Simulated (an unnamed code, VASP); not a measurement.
One calculation of Cu, two programs

The input POSCAR:

```
Cu
1.0
   -3.5766622310     -3.5766622310      0.0000000000
   -3.5766622310      0.0000000000     -3.5766622310
    0.0000000000     -3.5766622310     -3.5766622310
Cu
8
Direct
    0.5000000000      0.5000000000      0.5000000000
    0.0000000000      0.5000000000      0.5000000000
    0.5000000000      0.0000000000      0.5000000000
    0.0000000000      0.0000000000      0.5000000000
    0.5000000000      0.5000000000      0.0000000000
    0.0000000000      0.5000000000      0.0000000000
    0.5000000000      0.0000000000      0.0000000000
    0.0000000000      0.0000000000      0.0000000000
```

The input INCAR.step1:

```
  PREC = Accurate
  ENCUT = 600
  ISMEAR = 0
  SIGMA = 0.1
  LREAL = False
  LASPH = True
  NELM = 60
  GGA = PE
  ALGO = Normal
  EDIFF = 1E-4
  LWAVE = True
  LCHARG = False
```

File INCAR.step2:

```
  PREC = Accurate
  ENCUT = 600
  EDIFF = 1E-6
  ISMEAR = 0
  SIGMA = 0.1
  LREAL = False
  LASPH = True
  NELM = 60
  ALGO = Normal
  ISIF = 3
  LWAVE = False
  LCHARG = False
  METAGGA = R2SCAN
  LMIXTAU = True
  IBRION = 2
  NSW = 80
  EDIFFG = -0.015
  ISTART = 1
```

The input KPOINTS:

```
regular mesh
0
Gamma
  6 6 6
```

Input for the unnamed code:

```yaml
crystal:
  lattice:
    - [-3.576662231, -3.576662231, 0.0]
    - [-3.576662231, 0.0, -3.576662231]
    - [0.0, -3.576662231, -3.576662231]
  atoms:
    - { symbol: Cu, position: [0.5, 0.5, 0.5] }
    - { symbol: Cu, position: [0.0, 0.5, 0.5] }
    - { symbol: Cu, position: [0.5, 0.0, 0.5] }
    - { symbol: Cu, position: [0.0, 0.0, 0.5] }
    - { symbol: Cu, position: [0.5, 0.5, 0.0] }
    - { symbol: Cu, position: [0.0, 0.5, 0.0] }
    - { symbol: Cu, position: [0.5, 0.0, 0.0] }
    - { symbol: Cu, position: [0.0, 0.0, 0.0] }
basis:
  ecutwfc: 500
kpoints:
  mp_grid: { grid: [6, 6, 6] }
hamiltonian:
  xc: r2scan
scf:
  occupations: { method: gaussian, width: 0.1 }
output:
  forces: true
  stress: true
  eigenvalues: true
relax:
  adjacent_minimum: "off"
  f_tol: 0.015
  max_steps: 60
  cell: { stress_tol: 0.15 }
```

Alike in both runs: task relaxation of cell and atoms; functional r2SCAN; k mesh 6 × 6 × 6; occupations gaussian, width 0.1 eV; no spin polarisation.

|  | VASP | unnamed code |
| --- | --- | --- |
| version | VASP 6.6.1 | unnamed code |
| potentials or method | VASP PAW PBE potentials, release 64 (Cu) | scalar-relativistic, plane waves, PAW |
| plane-wave cutoff (eV) | 600 | 500 |
| valence electrons in the cell | 88 | 152 |

```tsv
	VASP	unnamed code	unnamed code less VASP
gap on the k mesh at the Fermi level, each at its own relaxed structure (eV)	none	none	-
relaxed volume (Å³/atom)	11.49	11.44	-0.048
relaxed length of the cell vector where the two differ most in proportion (Å)	5.065	5.058	-0.0070
```

VASP's potentials were made for PBE, not for r2SCAN. A gap of «none» marks a metal or a gap that the smearing closes. VASP's potentials hold 88 valence electrons a cell and the unnamed code's 152, so a difference there can come from the potentials and not from the codes.

Cost of the runs:

|  | unnamed code | VASP |
| --- | --- | --- |
| wall time | 32 s | not given |
| run on | 1 thread | 1 core |
| processor | Arm Neoverse V2 | Intel Xeon Platinum 8488C (Sapphire Rapids) |
| launch command | `dft run input.yaml --threads 1 --pin off --max-ram 2560MiB --backend cpu --events-out ev --progress --plain --runs-dir out` | `mpirun -np 1 vasp_std > vasp.out` |

Each time is that of a single run on a host shared with other jobs, which can slow it. The unnamed code's time covers its whole relaxation, of 2 steps. The unnamed code was a development build.
